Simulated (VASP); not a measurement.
**Ge: single point with PBEsol**

Ge:

```xyz
2
Lattice="0.0000 2.8288 2.8571 2.8288 0.0000 2.8571 2.8288 2.8288 0.0000" Properties=species:S:1:pos:R:3 pbc="T T T"
Ge    2.8288    2.8288    2.8571
Ge    4.2432    4.2432    4.2856
```

This cell differs from its parent crystal: zz strain of +1 %.

```json
{
  "Program": "VASP 6.6.1",
  "Task": "single point",
  "Functional": "PBEsol",
  "Potentials or basis": "VASP PAW PBE potentials, release 64 (Ge_d)",
  "Cutoff": "520 eV",
  "k mesh": "11 × 11 × 11",
  "Occupations": "fermi-dirac, width 0.05 eV",
  "Spin": "no spin polarisation"
}
```

| Quantity | Value |
| --- | --- |
| Pressure | -0.4 GPa |
| Band gap on the k mesh | zero (filled and empty bands touch) |

Stress tensor (GPa, compression positive):
```
-0.19  0.00  0.00
 0.00 -0.19  0.00
 0.00  0.00 -0.90
```

Levels at points of the mesh, in eV from the Fermi level:
| k point | band 11 | band 12 | band 13 | band 14 | band 15 | band 16 | band 17 | band 18 |
| --- | --- | --- | --- | --- | --- | --- | --- | --- |
| (0.00, 0.00, 0.00) | -12.73 | -0.11 | -0.06 | 0.02 | 0.02 | 2.50 | 2.50 | 2.55 |

Wall time 57 s on 1 thread of Intel(R) Xeon(R) Platinum 8488C (Sapphire Rapids) (shared host), peak memory 0.23 GiB.

Caveat: the cell differs from its parent crystal (zz strain of +1 %); semilocal functionals underestimate gaps, and a narrow one can read as zero; the PAW data sets were made with another functional, which shifts forces and pressure a little.
